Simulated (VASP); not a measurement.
# SiC (P6_3mc) in VASP: single point with PBE

Aim: the single point of SiC with PBE.

Program: VASP 6.6.1. These are calculated values, not measurements. Logs are shortened: lines on timing, memory, paths and dates and some standing lists are left out, and cuts for length are marked.

## (1) The cell of the first run

Symmetry: P6_3mc, No. 186, hexagonal system. Conventional cell: a = 3.092 Å, b = 3.092 Å, c = 5.074 Å, α = 90.00°, β = 90.00°, γ = 120.00°. Si (site symmetry 3m) has 4 C at 1.89 to 1.91 Å within 2.5 Å. C (site symmetry 3m) has 4 Si at 1.89 to 1.91 Å within 2.5 Å.

## (2) Single point, PBE

INCAR

```
SYSTEM = SiC
PREC = Accurate
ENCUT = 600
EDIFF = 1E-6
ISMEAR = 0
SIGMA = 0.02
LREAL = .FALSE.
LASPH = .TRUE.
NELM = 120
ALGO = Normal
ISIF = 2
LWAVE = .FALSE.
LCHARG = .FALSE.
GGA = PE
NBANDS = 16
GGA_COMPAT = .FALSE.
```

KPOINTS

```
regular mesh
0
G
  12 12 6
  0 0 0
```

POSCAR

```
SiC
1.0
    3.0919054420      0.0000000000      0.0000000000
   -1.5459527210      2.6776686589      0.0000000000
    0.0000000000      0.0000000000      5.0742421231
Si C
2 2
Direct
    0.3333333333      0.6666666667      0.0005820816
    0.6666666667      0.3333333333      0.5005820816
    0.3333333333      0.6666666667      0.3764179184
    0.6666666667      0.3333333333      0.8764179184
```

Potentials or basis: VASP PAW PBE potentials, release 64 (Si, C).

On the command line:

```console
$ cat potpaw_PBE.64/Si/POTCAR potpaw_PBE.64/C/POTCAR > POTCAR
$ mpirun -np 1 vasp_std > vasp.out
```

OUTCAR:

```text
SYSTEM = SiC
   PREC = Accurate
   ENCUT = 600
   EDIFF = 1E-6
   ISMEAR = 0
   LREAL = .FALSE.
   LASPH = .TRUE.
   NELM = 120
   ISIF = 2
   GGA = PE

 ion  position               nearest neighbor table
   1  0.333  0.667  0.001-   4 1.89   4 1.89   4 1.89   3 1.91   2 3.10   2 3.10   2 3.10   2 3.10
                             2 3.10   2 3.10
   2  0.667  0.333  0.501-   3 1.89   3 1.89   3 1.89   4 1.91   1 3.10   1 3.10   1 3.10   1 3.10
                             1 3.10   1 3.10
   3  0.333  0.667  0.376-   2 1.89   2 1.89   2 1.89   1 1.91
   4  0.667  0.333  0.876-   1 1.89   1 1.89   1 1.89   2 1.91

  LATTYP: Found a hexagonal cell.
 ALAT       =     3.0919054420
 C/A-ratio  =     1.6411375504

  Lattice vectors:

 A1 = (   3.0919054420,   0.0000000000,   0.0000000000)
 A2 = (  -1.5459527210,   2.6776686589,   0.0000000000)
 A3 = (   0.0000000000,   0.0000000000,   5.0742421231)

Analysis of symmetry for initial positions (statically):
=====================================================================
 Subroutine PRICEL returns:
 Original cell was already a primitive cell.

 Routine SETGRP: Setting up the symmetry group for a
 hexagonal supercell.

 Subroutine GETGRP returns: Found 12 space group operations
 (whereof  6 operations were pure point group operations)
 out of a pool of 24 trial point group operations.

The static configuration has the point symmetry C_3v.
 The point group associated with its full space group is C_6v.

Analysis of symmetry for dynamics (positions and initial velocities):
=====================================================================
 Subroutine PRICEL returns:
 Original cell was already a primitive cell.

 Routine SETGRP: Setting up the symmetry group for a
 hexagonal supercell.

 Subroutine GETGRP returns: Found 12 space group operations
 (whereof  6 operations were pure point group operations)
 out of a pool of 24 trial point group operations.

The dynamic configuration has the point symmetry C_3v.
 The point group associated with its full space group is C_6v.

 Subroutine INISYM returns: Found 12 space group operations
 (whereof  6 operations are pure point group operations),
 and found     1 'primitive' translations

----------------------------------------------------------------------------------------

                                     Primitive cell

  volume of cell :      42.0101

  direct lattice vectors                    reciprocal lattice vectors
     3.091905442  0.000000000  0.000000000     0.323425156  0.186729601  0.000000000
    -1.545952721  2.677668659  0.000000000     0.000000000  0.373459202  0.000000000
     0.000000000  0.000000000  5.074242123     0.000000000  0.000000000  0.197073765
[... 90 lines left out ...]
   EDIFFG = 0.1E-04   stopping-criterion for IOM
   NSW    =      0    number of steps for IOM
   IBRION =     -1    ionic relax: 0-MD 1-quasi-New 2-CG
   NFREE  =      0    steps in history (QN), initial steepest desc. (CG)
   ISIF   =      2    stress and relaxation
   ISYM   =      2    0-nonsym 1-usesym 2-fastsym
   POTIM  = 0.5000    time-step for ionic-motion
   TEBEG  =    0.0;   TEEND  =   0.0 temperature during run
   PSTRESS=    0.0 pullay stress
   NELECT =      16.0000    total number of electrons
   NUPDOWN=      -1.0000    fix difference up-down
   EMIN   =  10.00;   EMAX   =-10.00  energy-range for DOS
   EFERMI =   0.00;   METHOD = LEGACY
   ISMEAR =     0;   SIGMA  =   0.02  broadening in eV -4-tet -1-fermi 0-gaus
   EFERMI_NEDOS =   21; number of points for ismear=-14 and -15
   IALGO  =     38    algorithm
   IMIX   =      4    mixing-type and parameters
     AMIX     =   0.40;   BMIX     =  1.00
     AMIX_MAG =   1.60;   BMIX_MAG =  1.00
  volume/ion in A,a.u.               =      10.50        70.87
  Fermi-wavevector in a.u.,A,eV,Ry     =   1.186670  2.242482 19.159540  1.408186
  Thomas-Fermi vector in A             =   2.322838
   LORBIT       =      0    0 simple, 1 ext, 2 COOP (PROOUT), +10 PAW based schemes
   GGA     = PE    functional components
   LHFCALC =     F    Hartree Fock is set to
   AEXX    =    0.0000 exact exchange contribution
   IVDW    =     0    specifies the selected vdW correction
   LEPSILON=     F    determine dielectric tensor
   LRPA    =     F    only Hartree local field effects (RPA)
 non-spin polarized calculation
 Gauss-broadening in eV      SIGMA  =   0.02
  energy-cutoff  :      600.00
  volume of cell :       42.01
 maximum number of plane-waves:      1420
 NGX is ok and might be reduce to    28

 number of electron      16.0000000 magnetization

 Free energy of the ion-electron system (eV)
  ---------------------------------------------------
  ext. energy  EPLUGINS =         0.00000000
  ---------------------------------------------------
  free energy    TOTEN  =       -30.11300166 eV

  energy without entropy =      -30.11300166  energy(sigma->0) =      -30.11300166

 E-fermi :   8.2510     XC(G=0): -11.2827

 val. band max:        8.0836361775   @ k =   0.0000   0.0000   0.0000
 cond. band min:      10.3875579495   @ k =   0.3333   0.3333   0.0000
 fundamental gap:      2.3039217720
 Fermi energy:         8.2509792606

 k-point     1 :       0.0000    0.0000    0.0000
  band No.  band energies     occupation
      1      -7.3617      2.00000
      2      -3.8527      2.00000
      3      -0.5246      2.00000
      4       6.7744      2.00000
      5       6.7744      2.00000
      6       7.9736      2.00000
[... 433 lines left out ...]
      3       0.8009      2.00000
      4       2.5080      2.00000
      5       3.3294      2.00000
      6       5.2621      2.00000
[... 8 lines left out ...]
     15      19.2414      0.00000
     16      20.0218      0.00000

 [... further k-points ...]
[... 5 lines left out ...]
  --------------------------------------------------------------------------------------
  -------------------------------------------------------------------------------------
  Total       -0.0475324     -0.0475324     -0.0448473      0.0000000      0.0000000      0.0000000
  in kB       -1.8127858     -1.8127858     -1.7103819      0.0000000      0.0000000      0.0000000
  external PRESSURE =      -1.7786512 kB  Pullay stress =       0.0000000 kB

 VOLUME and BASIS-vectors are now :
 -----------------------------------------------------------------------------
  energy-cutoff  :      600.00
  volume of cell :       42.01
      direct lattice vectors                 reciprocal lattice vectors
     3.091905442  0.000000000  0.000000000     0.323425156  0.186729601  0.000000000
    -1.545952721  2.677668659  0.000000000     0.000000000  0.373459202  0.000000000
     0.000000000  0.000000000  5.074242123     0.000000000  0.000000000  0.197073765

 POSITION                                       TOTAL-FORCE (eV/Angst)
 -----------------------------------------------------------------------------------
     -0.00000      1.78511      0.00295         0.000000     -0.000000     -0.000126
      1.54595      0.89256      2.54007        -0.000000      0.000000     -0.000126
     -0.00000      1.78511      1.91004        -0.000000      0.000000      0.000126
      1.54595      0.89256      4.44716         0.000000     -0.000000      0.000126
 -----------------------------------------------------------------------------------
    total drift:                               -0.000000      0.000000     -0.000162

  FREE ENERGIE OF THE ION-ELECTRON SYSTEM (eV)
  ---------------------------------------------------
  free  energy   TOTEN  =       -30.1130016561 eV

  energy  without entropy=      -30.1130016561  energy(sigma->0) =      -30.11300166
```

stdout:

```text
POSCAR found type information on POSCAR SiC
 POSCAR found :  2 types and       4 ions
 scaLAPACK will be used
 LDA part: xc-table for (Slater+PW92), standard interpolation
 POSCAR, INCAR and KPOINTS ok, starting setup
 FFT: planning ... GRIDC
 FFT: planning ... GRID_SOFT
 FFT: planning ... GRID
 WAVECAR not read
 entering main loop
```

It took 54 s on 1 thread of Intel Xeon 8481C, shared host; peak memory 0.2 GiB.

What came out:

```
Free energy            : -30.1130 eV
Pressure               : -0.2 GPa
Band gap on the k mesh : 2.30 eV (least direct gap 3.94 eV)
```

A k mesh can miss the band edges.
